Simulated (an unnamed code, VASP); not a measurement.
Two plane-wave programs on KI

The input INCAR:

```
  PREC = Accurate
  ENCUT = 520
  EDIFF = 1E-7
  ISMEAR = 0
  SIGMA = 0.05
  LREAL = F
  LASPH = T
  NELM = 60
  ALGO = Normal
  ISIF = 2
  LWAVE = F
  LCHARG = F
  GGA = PE
  NBANDS = 24
```

KPOINTS

```
Automatic mesh
0
Gamma
  8 8 4
```

POSCAR

```
KI
1.0
    2.5126600000     -4.2552270000      0.0000000000
    2.5126600000      4.2552270000      0.0000000000
    0.0000000000      0.0000000000      8.6765890000
K I
2 2
Direct
    0.5000000000      0.5000000000      0.5000000000
    0.5000000000      0.5000000000      0.0000000000
    0.8402300000      0.1597700000      0.2500000000
    0.1597700000      0.8402300000      0.7500000000
```

Input for the unnamed code:

```yaml
crystal:
  lattice:
    - [2.51266, -4.255227, 0.0]
    - [2.51266, 4.255227, 0.0]
    - [0.0, 0.0, 8.676589]
  atoms:
    - { symbol: K, position: [0.5, 0.5, 0.5] }
    - { symbol: K, position: [0.5, 0.5, 0.0] }
    - { symbol: I, position: [0.84023, 0.15977, 0.25] }
    - { symbol: I, position: [0.15977, 0.84023, 0.75] }
basis:
  ecutwfc: 420
  fft_grid_basis: typed
kpoints:
  mp_grid: { grid: [8, 8, 4] }
hamiltonian:
  xc: pbe
  pseudopotentials: { kind: paw }
scf:
  occupations: { method: gaussian, width: 0.05 }
output:
  forces: true
  stress: true
  eigenvalues: true
  bader: true
  write_density: true
  volumetric_format: npy
  elf: true
```

Alike in both runs: task single point; functional PBE; k mesh 8 × 8 × 4; occupations gaussian, width 0.05 eV; no spin polarisation.

|  | VASP | unnamed code |
| --- | --- | --- |
| version | VASP 6.6.1 | unnamed code |
| potentials or method | VASP PAW PBE potentials, release 64 (K_sv, I) | scalar-relativistic, plane waves, PAW |
| plane-wave cutoff (eV) | 520 | 420 |
| valence electrons in the cell | 32 | 52 |

```tsv
	VASP	unnamed code	unnamed code less VASP
gap on the k mesh at the Fermi level (eV)	3.74	3.75	+0.003
pressure (GPa)	0.0	0.0	-0.02
rms of the force components (eV/Å)	0.013	0.013	-0.0003
```

Atom by atom the forces differ by 0.000 eV/Å (rms over components). The functional is the same, so the differences come from potentials, cutoffs and numerics. VASP's potentials hold 32 valence electrons a cell and the unnamed code's 52, so a difference there can come from the potentials and not from the codes.

Neither program's run includes spin-orbit coupling.

How long it took:

|  | unnamed code | VASP |
| --- | --- | --- |
| wall time | 67 s | not given |
| run on | 1 thread | 1 core |
| processor | Arm Neoverse N1 | AMD EPYC 9R45 (Zen 5) |
| launch command | `dft run input.yaml --threads 1 --pin off --max-ram 2560MiB --backend cpu --events-out ev --progress --plain --runs-dir out` | `mpirun -np 1 vasp_std > vasp.out` |

Each time is that of a single run on a shared host, so it is rough. A run may also have computed things that aren't shown. The unnamed code was a development build.
